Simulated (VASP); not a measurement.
# NaTiF2 (P1) in VASP: density of states with PBE+U

Aim: the density of states of NaTiF2 with PBE+U.

All numbers are computed with VASP 6.6.1; they aren't measurements. Logs are shortened: lines on timing, memory, paths and dates and some standing lists are left out, and cuts for length are marked.

**1. The cell of the first run**

The typed cell holds 4 atoms: a = 3.060 Å, b = 3.066 Å, c = 6.454 Å, α = 75.85°, β = 90.31°, γ = 61.05°.

**2. Density of states, PBE+U**

POSCAR reads:

```
NaTiF2
1.0
    1.5529880000      2.6370660000     -0.0010690000
   -1.5584230000      2.6402040000      0.0069460000
   -1.5724610000      0.8878210000      6.1957200000
Ti Na F
1 1 2
Direct
    0.0017990000      0.9975990000      0.0030320000
    0.4782790000      0.9872830000      0.5164720000
    0.2311600000      0.4574230000      0.8121520000
    0.7295780000      0.5724440000      0.1837850000
```

INCAR.step1 reads:

```
PREC = Accurate
ENCUT = 520
EDIFF = 1E-7
ISMEAR = -5
SIGMA = 0.1
LREAL = False
LASPH = True
NELM = 150
ALGO = Normal
ISIF = 2
LWAVE = False
LCHARG = True
LMAXMIX = 4
LDAU = True
LDAUTYPE = 2
LDAUL = 2 -1 -1
LDAUU = 3.24 0 0
LDAUJ = 0 0 0
LDAUPRINT = 1
GGA = PE
NBANDS = 24
```

KPOINTS.step1 reads:

```
Automatic mesh
0
Gamma
  7 7 3
```

INCAR.step2 reads:

```
PREC = Accurate
ENCUT = 520
EDIFF = 1E-7
ISMEAR = -5
SIGMA = 0.1
LREAL = False
LASPH = True
NELM = 150
ALGO = Normal
ISIF = 2
LWAVE = False
LCHARG = False
LMAXMIX = 4
LDAU = True
LDAUTYPE = 2
LDAUL = 2 -1 -1
LDAUU = 3.24 0 0
LDAUJ = 0 0 0
LDAUPRINT = 1
GGA = PE
LORBIT = 11
NEDOS = 2001
ICHARG = 11
```

KPOINTS.step2 reads:

```
Automatic mesh
0
Gamma
  11 11 5
```

Potentials or basis: VASP PAW PBE potentials, release 64 (Ti_sv, Na_pv, F).

The run is started by

```console
> cat potpaw_PBE.64/Ti_sv/POTCAR potpaw_PBE.64/Na_pv/POTCAR potpaw_PBE.64/F/POTCAR > POTCAR
> cp INCAR.step1 INCAR
> cp KPOINTS.step1 KPOINTS
> mpirun -np 1 vasp_std > vasp.out
> cp INCAR.step2 INCAR
> cp KPOINTS.step2 KPOINTS
> mpirun -np 1 vasp_std > vasp.out
```

OUTCAR:

```text
PREC = Accurate
   ENCUT = 520
   EDIFF = 1E-7
   ISMEAR = -5
   LREAL = False
   LASPH = True
   NELM = 150
   ISIF = 2
   GGA = PE
   LORBIT = 11
   ICHARG = 11

 ion  position               nearest neighbor table
   1  0.002  0.998  0.003-   4 2.02   3 2.03   4 2.11   3 2.15   4 2.18   3 2.23
   2  0.478  0.987  0.516-
   3  0.231  0.457  0.812-   1 2.03   1 2.15   1 2.23
   4  0.730  0.572  0.184-   1 2.02   1 2.11   1 2.18

  LATTYP: Found a triclinic cell.
 ALAT       =     3.1114229057
 B/A-ratio  =     0.9853515366
 C/A-ratio  =     2.0689221245
 COS(alpha) =     0.0009937140
 COS(beta)  =     0.2364522951
 COS(gamma) =     0.5091899662

  Lattice vectors:

 A1 = (  -3.1114110000,   0.0031380000,   0.0080150000)
 A2 = (  -1.5584230000,   2.6402040000,   0.0069460000)
 A3 = (  -1.5389500000,  -0.8846830000,  -6.1877050000)

Analysis of symmetry for initial positions (statically):
=====================================================================
 Subroutine PRICEL returns:
 Original cell was already a primitive cell.

 Routine SETGRP: Setting up the symmetry group for a
 triclinic supercell.

 Subroutine GETGRP returns: Found  1 space group operations
 (whereof  1 operations were pure point group operations)
 out of a pool of  2 trial point group operations.

The static configuration has the point symmetry C_1 .

Analysis of symmetry for dynamics (positions and initial velocities):
=====================================================================
 Subroutine PRICEL returns:
 Original cell was already a primitive cell.

 Routine SETGRP: Setting up the symmetry group for a
 triclinic supercell.

 Subroutine GETGRP returns: Found  1 space group operations
 (whereof  1 operations were pure point group operations)
 out of a pool of  2 trial point group operations.

[... 156 lines left out ...]
 -0.1456  0.0022  0.0001  0.2108 -0.0015
  0.0003 -0.1647 -0.0241 -0.0015  0.2987

spin component  2

  0.2113 -0.0005  0.0004 -0.1456  0.0003
 -0.0005  0.2236  0.0166  0.0022 -0.1647
  0.0004  0.0166  0.0944  0.0001 -0.0241
 -0.1456  0.0022  0.0001  0.2108 -0.0015
  0.0003 -0.1647 -0.0241 -0.0015  0.2987

 occupancies and eigenvectors

  o =  0.0654  v =  0.7064 -0.0157 -0.0106  0.7075 -0.0087  0.0000  0.0000  0.0000  0.0000  0.0000      0.0000  0.0000  0.0000  0.0000  0.0000  0.0000  0.0000  0.0000  0.0000  0.0000
  o =  0.0654  v =  0.0000  0.0000  0.0000  0.0000  0.0000  0.7064 -0.0157 -0.0106  0.7075 -0.0087      0.0000  0.0000  0.0000  0.0000  0.0000  0.0000  0.0000  0.0000  0.0000  0.0000
  o =  0.0900  v =  0.0143  0.4901  0.7328  0.0134  0.4716  0.0000  0.0000  0.0000  0.0000  0.0000      0.0000  0.0000  0.0000  0.0000  0.0000  0.0000  0.0000  0.0000  0.0000  0.0000
  o =  0.0900  v =  0.0000  0.0000  0.0000  0.0000  0.0000  0.0143  0.4901  0.7328  0.0134  0.4716      0.0000  0.0000  0.0000  0.0000  0.0000  0.0000  0.0000  0.0000  0.0000  0.0000
  o =  0.0941  v = -0.0065 -0.6115  0.6749 -0.0021 -0.4129  0.0000  0.0000  0.0000  0.0000  0.0000      0.0000  0.0000  0.0000  0.0000  0.0000  0.0000  0.0000  0.0000  0.0000  0.0000
  o =  0.0941  v =  0.0000  0.0000  0.0000  0.0000  0.0000 -0.0065 -0.6115  0.6749 -0.0021 -0.4129      0.0000  0.0000  0.0000  0.0000  0.0000  0.0000  0.0000  0.0000  0.0000  0.0000
  o =  0.3566  v =  0.0000  0.0000  0.0000  0.0000  0.0000 -0.7075 -0.0155 -0.0040  0.7062  0.0239      0.0000  0.0000  0.0000  0.0000  0.0000  0.0000  0.0000  0.0000  0.0000  0.0000
  o =  0.3566  v = -0.7075 -0.0155 -0.0040  0.7062  0.0239  0.0000  0.0000  0.0000  0.0000  0.0000      0.0000  0.0000  0.0000  0.0000  0.0000  0.0000  0.0000  0.0000  0.0000  0.0000
  o =  0.4327  v =  0.0175 -0.6207 -0.0859 -0.0230  0.7788  0.0000  0.0000  0.0000  0.0000  0.0000      0.0000  0.0000  0.0000  0.0000  0.0000  0.0000  0.0000  0.0000  0.0000  0.0000
  o =  0.4327  v =  0.0000  0.0000  0.0000  0.0000  0.0000  0.0175 -0.6207 -0.0859 -0.0230  0.7788      0.0000  0.0000  0.0000  0.0000  0.0000  0.0000  0.0000  0.0000  0.0000  0.0000

 number of electron      32.9999991 magnetization

 Free energy of the ion-electron system (eV)
  ---------------------------------------------------
  ext. energy  EPLUGINS =         0.00000000
  ---------------------------------------------------
  free energy    TOTEN  =       -17.08187645 eV

  energy without entropy =      -17.08187645  energy(sigma->0) =      -17.08187645

 E-fermi :   7.2587     XC(G=0): -10.2172

 val. band max:        7.3035478480   @ k =  -0.3636  -0.0909   0.4000
 cond. band min:       7.1906862939   @ k =   0.0000   0.0000   0.4000
 fundamental gap:     -0.1128615541
 Fermi energy:         7.2586799771

 k-point     1 :       0.0000    0.0000    0.0000
  band No.  band energies     occupation
      1     -51.3755      2.00000
      2     -28.1339      2.00000
      3     -27.4725      2.00000
      4     -27.3571      2.00000
      5     -20.6751      2.00000
      6     -20.1210      2.00000
[... 541 lines left out ...]
     19       9.2315      0.00000
     20       9.8904      0.00000

 [... further k-points ...]
[... 5 lines left out ...]
  --------------------------------------------------------------------------------------
  -------------------------------------------------------------------------------------
  Total        2.5826375      5.8098401      5.4777990      0.0052088     -1.5437966      0.0685396
  in kB       81.4139995    183.1470052    172.6798784      0.1642010    -48.6660069      2.1606152
  external PRESSURE =     145.7469610 kB  Pullay stress =       0.0000000 kB

 VOLUME and BASIS-vectors are now :
 -----------------------------------------------------------------------------
  energy-cutoff  :      520.00
  volume of cell :       50.82
      direct lattice vectors                 reciprocal lattice vectors
     1.552988000  2.637066000 -0.001069000     0.321729270  0.189762609  0.054462032
    -1.558423000  2.640204000  0.006946000    -0.321486744  0.189281891 -0.108715985
    -1.572461000  0.887821000  6.195720000     0.000415928 -0.000179462  0.161533020

 POSITION                                       TOTAL-FORCE (eV/Angst)
 -----------------------------------------------------------------------------------
     -1.55666      2.64130      0.02571        -0.597936     -0.134256     -0.136723
     -1.60798      4.32642      3.20626         0.000761      0.003488     -0.133516
     -1.63095      2.53832      5.03480         0.259001      0.825877     -1.271138
     -0.04808      3.59848      1.14188         0.338174     -0.695109      1.541377
 -----------------------------------------------------------------------------------
    total drift:                                0.002264      0.000601      0.001462

  FREE ENERGIE OF THE ION-ELECTRON SYSTEM (eV)
  ---------------------------------------------------
  free  energy   TOTEN  =       -17.0818764491 eV

  energy  without entropy=      -17.0818764491  energy(sigma->0) =      -17.08187645

 total charge

# of ion       s       p       d       tot
------------------------------------------
    1        2.124   6.090   2.031  10.245
    2        0.143   5.975   0.000   6.118
    3        1.747   4.377   0.000   6.125
    4        1.748   4.379   0.000   6.127
--------------------------------------------------
tot          5.762  20.822   2.031  28.614
```

Run time: 3.1 min. Hardware: 1 thread of AMD EPYC 9R45 (Zen 5), shared host; peak memory 0.37 GiB.

Results:

```
Valence electrons inside the program's atomic spheres : Ti 10.24; Na 6.12; F 6.12, 6.13
```

Eigenvalues of the final occupation matrices:
```csv
site,spin,trace,eigenvalues
site 1 d,1,1.04,0.07 0.09 0.09 0.36 0.43
site 1 d,2,1.04,0.07 0.09 0.09 0.36 0.43
```

Caveat: an odd number of electrons without spin polarisation forces a metal; a magnetic or distorted state may lie lower; U without spin polarisation on a metal has little footing; tetrahedron occupations give inexact forces and stress in metals.
